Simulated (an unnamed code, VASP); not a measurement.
# Al2Cu: VASP beside the unnamed code

```
Al Cu
1.0
     4.29004    0.00000    0.00000
    -2.14502    3.71528    0.00000
     0.00000    0.00000    5.92878
Al Cu
4 2
Direct
  0.50000 0.00000 0.50000
  0.00000 0.50000 0.50000
  0.50000 0.50000 0.50000
  0.00000 0.00000 0.50000
  0.33333 0.66667 0.05902
  0.66667 0.33333 0.94098
```

Alike in both runs: task single point; functional PBE; k mesh 6 × 6 × 4; occupations gaussian, width 0.1 eV; no spin polarisation.

```csv
,VASP,unnamed code
version,VASP 6.6.1,unnamed code
potentials or method,"VASP PAW PBE potentials, release 64 (Al, Cu)","scalar-relativistic, plane waves, PAW"
plane-wave cutoff (eV),520,420
valence electrons in the cell,34,50
```

|  | VASP | unnamed code | unnamed code less VASP |
| --- | --- | --- | --- |
| gap on the k mesh at the Fermi level (eV) | none | none | - |
| rms of the force components (eV/Å) | 0.089 | 0.090 | +0.0005 |

Atom by atom the forces differ by 0.001 eV/Å (rms over components). A gap of «none» marks a metal or a gap that the smearing closes. VASP's potentials hold 34 valence electrons a cell and the unnamed code's 50, so a difference there can come from the potentials and not from the codes.

Run times:

- unnamed code: 3.6 s of wall time on 1 thread of an Intel Xeon Platinum 8488C (Sapphire Rapids), started by `dft run input.yaml --threads 1 --pin off --max-ram 2560MiB --backend cpu --events-out ev --progress --plain --runs-dir out`.

Each time is that of a single run on a host shared with other jobs, which can slow it. A run may also have computed things that aren't shown. The unnamed code was a development build.
